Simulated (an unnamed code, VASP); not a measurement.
## Two plane-wave programs on CuOs2

```xyz
6
Lattice="3.7281 0.0000 0.0000 0.0000 3.7281 0.0000 0.0000 0.0000 6.2538" Properties=species:S:1:pos:R:3 pbc="T T T"
Cu    0.0000    1.8640    4.3211
Cu    1.8640    0.0000    1.9327
Os    0.0000    0.0000    0.0000
Os    1.8640    1.8640    0.0000
Os    0.0000    1.8640    1.8630
Os    1.8640    0.0000    4.3908
```

Alike in both runs: task relaxation of cell and atoms; functional PBE; k mesh 10 × 10 × 6; occupations gaussian, width 0.1 eV; no spin polarisation.

|  | VASP | unnamed code |
| --- | --- | --- |
| version | VASP 6.6.1 | unnamed code |
| potentials or method | VASP PAW PBE potentials, release 64 (Cu, Os) | scalar-relativistic, plane waves, PAW |
| plane-wave cutoff (eV) | 600 | 420 |
| valence electrons in the cell | 54 | 102 |

The unnamed code gave:

| Property | Result |
| --- | --- |
| gap on the k mesh at the Fermi level, each at its own relaxed structure (eV) | none |
| relaxed volume (Å³/atom) | 14.49 |
| relaxed length of the cell vector where the two differ most in proportion (Å) | 6.258 |

Which values does VASP return?

gap on the k mesh at the Fermi level, each at its own relaxed structure (eV): none; relaxed volume (Å³/atom): 14.52; relaxed length of the cell vector where the two differ most in proportion (Å): 6.263.

A gap of «none» marks a metal or a gap that the smearing closes. VASP's potentials hold 54 valence electrons a cell and the unnamed code's 102, so a difference there can come from the potentials and not from the codes.

Spin-orbit coupling is off throughout.

Run times:

- unnamed code: 61 s of wall time on 1 thread of an Intel Xeon 6975P-C (Granite Rapids), started by `dft run input.yaml --threads 1 --pin off --max-ram 2560MiB --backend cpu --events-out ev --progress --plain --runs-dir out`.

Each time is that of a single run on a shared host, so it is rough. The unnamed code's time covers its whole relaxation, of 4 steps. The unnamed code was a development build. These times show the scale of the cost.
